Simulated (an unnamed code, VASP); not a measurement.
# CsI: VASP and the unnamed code over several settings

```
CELL_PARAMETERS angstrom
4.47348 0.00000 0.00000
0.00000 4.47348 0.00000
0.00000 0.00000 4.47348
ATOMIC_POSITIONS crystal
Cs 0.00000 0.00000 0.00000
I 0.50000 0.50000 0.50000
```

Single points on this cell with VASP 6.6.1 and the unnamed code. Each row is one pair of runs. Alike in all rows: spin: off; k mesh: 6 × 6 × 6; smearing: fermi-dirac, width 0.05 eV; VASP's potentials, cutoff: VASP PAW PBE potentials, release 64 (Cs_sv, I), 500 eV.

```tsv
level	unnamed code's potentials, cutoff	gap on the k mesh at the Fermi level (eV), VASP	gap on the k mesh at the Fermi level (eV), the unnamed code	least direct gap on the mesh (eV), VASP	least direct gap on the mesh (eV), the unnamed code
PBE+D3(BJ)	unnamed-code PAW, 420 eV	4.08	4.10	4.15	4.17
BLYP	unnamed-code PAW, 420 eV	4.14	4.18	4.21	4.25
PBEsol	PseudoDojo stringent (PBEsol files), 1034 eV	3.91	3.92	3.99	3.99
```

Gap on the k mesh at the fermi level (eV): the two programs differ by at most 0.036; least direct gap on the mesh (eV): the two programs differ by at most 0.032.

VASP's potentials hold 16 valence electrons a cell and the unnamed code's 26, so a difference there can come from the potentials and not from the codes.

Neither program's run includes spin-orbit coupling.

Wall times: PBE+D3(BJ) single point in the unnamed code, 0.92 s on 2 threads. Between them, the runs used 1 to 2 threads of Arm Neoverse V2 or Intel Xeon 8259CL. Each time covers all that its run computed. The hosts were shared with other jobs. The unnamed code was a development build.
